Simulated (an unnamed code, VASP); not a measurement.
**Two plane-wave programs on LiNbO3**

```
Li Nb O
1.0
    -2.56890    4.44947    0.00000
    -5.13780    0.00000    0.00000
    -2.56890    1.48316    4.49957
Li Nb O
2 2 6
Direct
  0.75000 0.75000 0.75000
  0.25000 0.25000 0.25000
  0.00000 0.00000 0.00000
  0.50000 0.50000 0.50000
  0.25000 0.87565 0.25000
  0.62435 0.25000 0.25000
  0.87565 0.62435 0.25000
  0.37565 0.75000 0.75000
  0.75000 0.12435 0.75000
  0.12435 0.37565 0.75000
```

Alike in both runs: task single point; functional PBEsol; k mesh 6 × 6 × 6; occupations gaussian, width 0.05 eV; no spin polarisation.

|  | VASP | unnamed code |
| --- | --- | --- |
| version | VASP 6.6.1 | unnamed code |
| potentials or method | VASP PAW PBE potentials, release 64 (Li_sv, Nb_sv, O) | scalar-relativistic, plane waves, PAW |
| plane-wave cutoff (eV) | 750 | 420 |
| valence electrons in the cell | 68 | 68 |

```tsv
	VASP	unnamed code	unnamed code less VASP
gap on the k mesh at the Fermi level (eV)	2.63	2.64	+0.009
pressure (GPa)	4.0	4.4	+0.40
traceless stress, the component that is largest in VASP (GPa)	0.23	0.31	+0.078
rms of the force components (eV/Å)	0.021	0.009	-0.0116
```

VASP's potentials were made for PBE, not for PBEsol. Atom by atom the forces differ by 0.012 eV/Å (rms over components).

Run times:

|  | VASP | unnamed code |
| --- | --- | --- |
| wall time | not given | 26 s |
| run on | 1 core | 2 threads |
| processor | virtual AMD Turin | Intel Xeon 6975P-C (Granite Rapids) |
| launch command | `mpirun -np 1 vasp_std > vasp.out` | `dft run input.yaml --threads 2 --pin off --max-ram 4096MiB --backend cpu --events-out ev --progress --plain --runs-dir out` |

Each time is that of a single run on a host shared with other jobs, which can slow it. A run may also have computed things that aren't shown. The unnamed code was a development build.
